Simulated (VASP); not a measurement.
# CuO (Cccm) in VASP: single point with LDA

Aim: the single point of CuO with LDA.

All numbers are computed with VASP 6.6.1; they aren't measurements. Logs are shortened: lines on timing, memory, paths and dates and some standing lists are left out, and cuts for length are marked.

## (1) The cell of the first run

The typed cell holds 4 atoms: a = 2.853 Å, b = 2.853 Å, c = 5.044 Å, α = 90.00°, β = 90.00°, γ = 89.91°.

## (2) Single point, LDA

INCAR

```
SYSTEM = CuO
  PREC = Accurate
  ENCUT = 520
  EDIFF = 1E-6
  ISMEAR = 0
  SIGMA = 0.1
  LREAL = .False.
  LASPH = .True.
  NELM = 60
  ALGO = Normal
  ISIF = 2
  LWAVE = .False.
  LCHARG = .False.
  GGA = CA
  NBANDS = 25
```

KPOINTS

```
regular mesh
0
Gamma
  14 14 8
  0 0 0
```

POSCAR

```
CuO
1.0
    2.0126460757     -2.0158814909      0.1607281721
    2.0126460757      2.0158814909      0.1607281721
   -0.4016161168      0.0000000000      5.0277646217
Cu O
2 2
Direct
   -0.0057500000      0.4942500000      0.0018500000
    0.4942500000     -0.0057500000      0.5018500000
    0.4942560659      0.4942439341      0.2518500000
    0.4942439341      0.4942560659      0.7518500000
```

Potentials or basis: VASP PAW LDA potentials, release 64 (Cu, O).

Started as:

```sh
$ cat potpaw_LDA.64/Cu/POTCAR potpaw_LDA.64/O/POTCAR > POTCAR
$ mpirun -np 1 vasp_std > vasp.out
```

OUTCAR:

```text
SYSTEM = CuO
   PREC = Accurate
   ENCUT = 520
   EDIFF = 1E-6
   ISMEAR = 0
   LREAL = .False.
   LASPH = .True.
   NELM = 60
   ISIF = 2
   GGA = CA

 ion  position               nearest neighbor table
   1  0.994  0.494  0.002-   3 1.90   4 1.90   4 1.90   3 1.90
   2  0.494  0.994  0.502-   4 1.90   3 1.90   3 1.90   4 1.90
   3  0.494  0.494  0.252-   1 1.90   2 1.90   2 1.90   1 1.90
   4  0.494  0.494  0.752-   2 1.90   1 1.90   1 1.90   2 1.90

  LATTYP: Found a simple monoclinic cell.
 ALAT       =     4.0317629818
 B/A-ratio  =     1.2510109392
 C/A-ratio  =     1.5813878143
 COS(beta)  =    -0.9485339311

  Lattice vectors:

 A1 = (   0.0000000000,   4.0317629818,   0.0000000000)
 A2 = (  -0.4016161168,   0.0000000000,   5.0277646217)
 A3 = (   2.0126460757,  -6.0476444727,   0.1607281721)

Analysis of symmetry for initial positions (statically):
=====================================================================
 Subroutine PRICEL returns:
 Original cell was already a primitive cell.

 Routine SETGRP: Setting up the symmetry group for a
 simple monoclinic supercell.

 Subroutine GETGRP returns: Found  2 space group operations
 (whereof  1 operations were pure point group operations)
 out of a pool of  4 trial point group operations.

The static configuration has the point symmetry C_1 .
 The point group associated with its full space group is S_2 .

Analysis of symmetry for dynamics (positions and initial velocities):
=====================================================================
 Subroutine PRICEL returns:
 Original cell was already a primitive cell.

 Routine SETGRP: Setting up the symmetry group for a
 simple monoclinic supercell.

 Subroutine GETGRP returns: Found  2 space group operations
 (whereof  1 operations were pure point group operations)
 out of a pool of  4 trial point group operations.

The dynamic configuration has the point symmetry C_1 .
 The point group associated with its full space group is S_2 .

 Subroutine INISYM returns: Found  2 space group operations
 (whereof  1 operations are pure point group operations),
 and found     1 'primitive' translations

----------------------------------------------------------------------------------------

                                     Primitive cell

  volume of cell :      41.0581

  direct lattice vectors                    reciprocal lattice vectors
     2.012646076 -2.015881491  0.160728172     0.246854459 -0.248030453  0.019718650
     2.012646076  2.015881491  0.160728172     0.246854459  0.248030453  0.019718650
    -0.401616117  0.000000000  5.027764622    -0.015782945  0.000000000  0.197634812

  length of vectors
     2.853130904  2.853130904  5.043779594     0.350492589  0.350492589  0.198264016

  position of ions in fractional coordinates (direct lattice)
     0.994250000  0.494250000  0.001850000
     0.494250000  0.994250000  0.501850000
     0.494256066  0.494243934  0.251850000
     0.494243934  0.494256066  0.751850000

  ion indices of the primitive-cell ions
   primitive index   ion index
                 1           1
                 2           2
                 3           3
                 4           4

----------------------------------------------------------------------------------------

 KPOINTS: regular mesh

Automatic generation of k-mesh.
 Grid dimensions read from file:
 generate k-points for:   14   14    8

 Generating k-lattice:

  Cartesian coordinates                     Fractional coordinates (reciprocal lattice)
     0.017632461 -0.017716461  0.001408475     0.071428571 -0.000000000  0.000000000
     0.017632461  0.017716461  0.001408475    -0.000000000  0.071428571  0.000000000
    -0.001972868  0.000000000  0.024704351     0.000000000  0.000000000  0.125000000

  Length of vectors
     0.025035185  0.025035185  0.024783002

  Shift w.r.t. Gamma in fractional coordinates (k-lattice)
     0.000000000  0.000000000  0.000000000

 Subroutine IBZKPT returns following result:
 ===========================================

 Found    788 irreducible k-points:

 Following reciprocal coordinates:
            Coordinates               Weight
  0.000000  0.000000  0.000000      1.000000
  0.071429 -0.000000 -0.000000      2.000000
  0.142857  0.000000 -0.000000      2.000000
  0.214286 -0.000000  0.000000      2.000000
  0.285714 -0.000000 -0.000000      2.000000
  0.357143 -0.000000  0.000000      2.000000
[... 16 lines left out ...]
  0.000000  0.142857 -0.000000      2.000000
  0.071429  0.142857  0.000000      2.000000
 [... further k-points ...]
   k-points           NKPTS =    788   k-points in BZ     NKDIM =    788   number of bands    NBANDS=     25
   number of dos      NEDOS =    301   number of ions     NIONS =      4
   total plane-waves  NPLWV =  23040
   dimension x,y,z NGX =    24 NGY =   24 NGZ =   40
   dimension x,y,z NGXF=    48 NGYF=   48 NGZF=   80
   ions per type =               2   2
   NGX,Y,Z   is equivalent  to a cutoff of  13.98, 13.98, 13.18 a.u.
   NGXF,Y,Z  is equivalent  to a cutoff of  27.97, 27.97, 26.37 a.u.
 SYSTEM =  CuO
   PREC   = accura    normal or accurate (medium, high low for compatibility)
   ISTART =      0    job   : 0-new  1-cont  2-samecut
   ICHARG =      2    charge: 1-file 2-atom 10-const
   ISPIN  =      1    spin polarized calculation?
   LNONCOLLINEAR =      F non collinear calculations
   LSORBIT =      F    spin-orbit coupling
   LASPH  =      T    aspherical Exc in radial PAW
   ENCUT  =  520.0 eV  38.22 Ry    6.18 a.u.   5.30  5.30  9.38*2*pi/ulx,y,z
   NELM   =     60;   NELMIN=  2; NELMDL= -5     # of ELM steps
   EDIFF  = 0.1E-05   stopping-criterion for ELM
   LREAL  =      F    real-space projection
   EDIFFG = 0.1E-04   stopping-criterion for IOM
   NSW    =      0    number of steps for IOM
   IBRION =     -1    ionic relax: 0-MD 1-quasi-New 2-CG
   NFREE  =      0    steps in history (QN), initial steepest desc. (CG)
   ISIF   =      2    stress and relaxation
   ISYM   =      2    0-nonsym 1-usesym 2-fastsym
   POTIM  = 0.5000    time-step for ionic-motion
   TEBEG  =    0.0;   TEEND  =   0.0 temperature during run
   PSTRESS=    0.0 pullay stress
   NELECT =      34.0000    total number of electrons
   NUPDOWN=      -1.0000    fix difference up-down
   EMIN   =  10.00;   EMAX   =-10.00  energy-range for DOS
   EFERMI =   0.00;   METHOD = LEGACY
   ISMEAR =     0;   SIGMA  =   0.10  broadening in eV -4-tet -1-fermi 0-gaus
   EFERMI_NEDOS =   21; number of points for ismear=-14 and -15
   IALGO  =     38    algorithm
   IMIX   =      4    mixing-type and parameters
     AMIX     =   0.40;   BMIX     =  1.00
     AMIX_MAG =   1.60;   BMIX_MAG =  1.00
  volume/ion in A,a.u.               =      10.26        69.27
  Fermi-wavevector in a.u.,A,eV,Ry     =   1.537334  2.905139 32.155940  2.363395
  Thomas-Fermi vector in A             =   2.643857
   LORBIT       =      0    0 simple, 1 ext, 2 COOP (PROOUT), +10 PAW based schemes
   GGA     = CA    functional components
   LHFCALC =     F    Hartree Fock is set to
   AEXX    =    0.0000 exact exchange contribution
   IVDW    =     0    specifies the selected vdW correction
   LEPSILON=     F    determine dielectric tensor
   LRPA    =     F    only Hartree local field effects (RPA)
 non-spin polarized calculation
 Gauss-broadening in eV      SIGMA  =   0.10
  energy-cutoff  :      520.00
  volume of cell :       41.06
 maximum number of plane-waves:      1138
 NGX is ok and might be reduce to    24

 number of electron      34.0000003 magnetization

 Free energy of the ion-electron system (eV)
  ---------------------------------------------------
  ext. energy  EPLUGINS =         0.00000000
  ---------------------------------------------------
  free energy    TOTEN  =       -23.32953797 eV

  energy without entropy =      -23.31681368  energy(sigma->0) =      -23.32317582

 E-fermi :   5.5766     XC(G=0): -12.2735

 val. band max:        5.5703055220   @ k =   0.5000   0.0714   0.2500
 cond. band min:       5.5780547095   @ k =   0.0000   0.3571   0.1250
 fundamental gap:      0.0077491874
 Fermi energy:         5.5765928867

 k-point     1 :       0.0000    0.0000    0.0000
  band No.  band energies     occupation
      1     -14.6316      2.00000
      2     -13.0673      2.00000
      3      -3.3702      2.00000
      4      -0.4395      2.00000
      5      -0.4360      2.00000
      6       1.3568      2.00000
[... 17 lines left out ...]
     24      20.4053      0.00000
     25      20.5669      0.00000

 k-point     2 :       0.0714   -0.0000   -0.0000
  band No.  band energies     occupation
      1     -14.5984      2.00000
      2     -13.0574      2.00000
      3      -3.3181      2.00000
      4      -0.4698      2.00000
      5      -0.4228      2.00000
      6       1.0642      2.00000
[... 17 lines left out ...]
     24      20.5058      0.00000
     25      20.6156      0.00000

 k-point     3 :       0.1429    0.0000   -0.0000
  band No.  band energies     occupation
      1     -14.5035      2.00000
      2     -13.0307      2.00000
      3      -3.1689      2.00000
      4      -0.5485      2.00000
      5      -0.3800      2.00000
      6       0.3851      2.00000
[... 17 lines left out ...]
     24      20.6935      0.00000
     25      20.7745      0.00000

 k-point     4 :       0.2143   -0.0000    0.0000
  band No.  band energies     occupation
      1     -14.3613      2.00000
      2     -12.9914      2.00000
      3      -2.9440      2.00000
      4      -0.6341      2.00000
      5      -0.3900      2.00000
      6      -0.3168      2.00000
[... 17 lines left out ...]
     24      20.6225      0.00000
     25      21.0259      0.00000
[... 477 lines left out ...]
 k-point    22 :      -0.0714    0.0714    0.0000
  band No.  band energies     occupation
      1     -14.5653      2.00000
      2     -13.0481      2.00000
      3      -3.2659      2.00000
      4      -0.4691      2.00000
      5      -0.4402      2.00000
      6       0.9662      2.00000
[... 17 lines left out ...]
     24      20.4225      0.00000
     25      20.7159      0.00000

 k-point    23 :       0.0000    0.1429   -0.0000
  band No.  band energies     occupation
      1     -14.5035      2.00000
      2     -13.0307      2.00000
      3      -3.1689      2.00000
      4      -0.5488      2.00000
      5      -0.3796      2.00000
      6       0.3850      2.00000
[... 17 lines left out ...]
     24      20.6935      0.00000
     25      20.7742      0.00000

 k-point    24 :       0.0714    0.1429    0.0000
  band No.  band energies     occupation
      1     -14.4708      2.00000
      2     -13.0217      2.00000
      3      -3.1166      2.00000
      4      -0.5360      2.00000
      5      -0.4064      2.00000
      6       0.3823      2.00000
[... 17 lines left out ...]
     24      19.9212      0.00000
     25      20.7841      0.00000

 [... further k-points ...]

------------------------ aborting loop because EDIFF is reached ----------------------------------------

  FORCE on cell =-STRESS in cart. coord.  units (eV):
  Direction    XX          YY          ZZ          XY          YZ          ZX
  --------------------------------------------------------------------------------------
  -------------------------------------------------------------------------------------
  Total        0.2162075      0.2204373      0.3760870     -0.0019076     -0.0001558     -0.0129043
  in kB        8.4368903      8.6019478     14.6757359     -0.0744391     -0.0060811     -0.5035547
  external PRESSURE =      10.5715246 kB  Pullay stress =       0.0000000 kB

 VOLUME and BASIS-vectors are now :
 -----------------------------------------------------------------------------
  energy-cutoff  :      520.00
  volume of cell :       41.06
      direct lattice vectors                 reciprocal lattice vectors
     2.012646076 -2.015881491  0.160728172     0.246854459 -0.248030453  0.019718650
     2.012646076  2.015881491  0.160728172     0.246854459  0.248030453  0.019718650
    -0.401616117  0.000000000  5.027764622    -0.015782945  0.000000000  0.197634812

 POSITION                                       TOTAL-FORCE (eV/Angst)
 -----------------------------------------------------------------------------------
      2.99508     -1.00794      0.24855        -0.000000      0.000000      0.000000
      2.79427      1.00794      2.76243        -0.000000      0.000000      0.000000
      1.88835     -0.00002      1.42512         0.000058      0.000004     -0.000752
      1.68755      0.00002      3.93900        -0.000058     -0.000004      0.000752
 -----------------------------------------------------------------------------------
    total drift:                               -0.000254     -0.000000      0.000167

  FREE ENERGIE OF THE ION-ELECTRON SYSTEM (eV)
  ---------------------------------------------------
  free  energy   TOTEN  =       -23.3295379674 eV

  energy  without entropy=      -23.3168136799  energy(sigma->0) =      -23.32317582
```

It took 9.4 min on 1 thread of Intel Xeon Platinum 8488C (Sapphire Rapids), shared host; peak memory 0.69 GiB.

Results:

```
Free energy            : -23.3295 eV
Pressure               : 1.1 GPa
Band gap on the k mesh : zero (bands 17 and 18 overlap by 1.22 eV)
```

Levels at points of the mesh, in eV from the Fermi level:
| k point | band 15 | band 16 | band 17 | band 18 | band 19 | band 20 |
| --- | --- | --- | --- | --- | --- | --- |
| (0.00, 0.00, 0.00) | -2.54 | -2.13 | 0.70 | 0.71 | 1.64 | 6.13 |
| (0.50, 0.00, 0.00) | -1.74 | -1.65 | 0.23 | 0.46 | 3.39 | 6.07 |
| (0.00, 0.50, 0.00) | -1.74 | -1.65 | 0.23 | 0.46 | 3.39 | 6.07 |
| (0.50, 0.50, 0.00) | -1.70 | -1.30 | -1.30 | 1.21 | 1.74 | 7.11 |
| (0.00, 0.00, 0.50) | -1.70 | -1.70 | 0.05 | 0.05 | 3.67 | 3.67 |
| (0.50, 0.00, 0.50) | -2.23 | -2.00 | -0.12 | 0.71 | 4.14 | 6.07 |
| (0.00, 0.50, 0.50) | -2.23 | -2.00 | -0.12 | 0.71 | 4.14 | 6.07 |
| (0.50, 0.50, 0.50) | -1.55 | -1.55 | -0.52 | -0.52 | 3.75 | 3.75 |

Caveat: semilocal functionals often make such compounds metallic where correlation or magnetic order opens a gap, which also shifts bond lengths. With open d or f shells a metallic result of LDA can be an artefact of self-interaction; +U or a hybrid may open a gap.
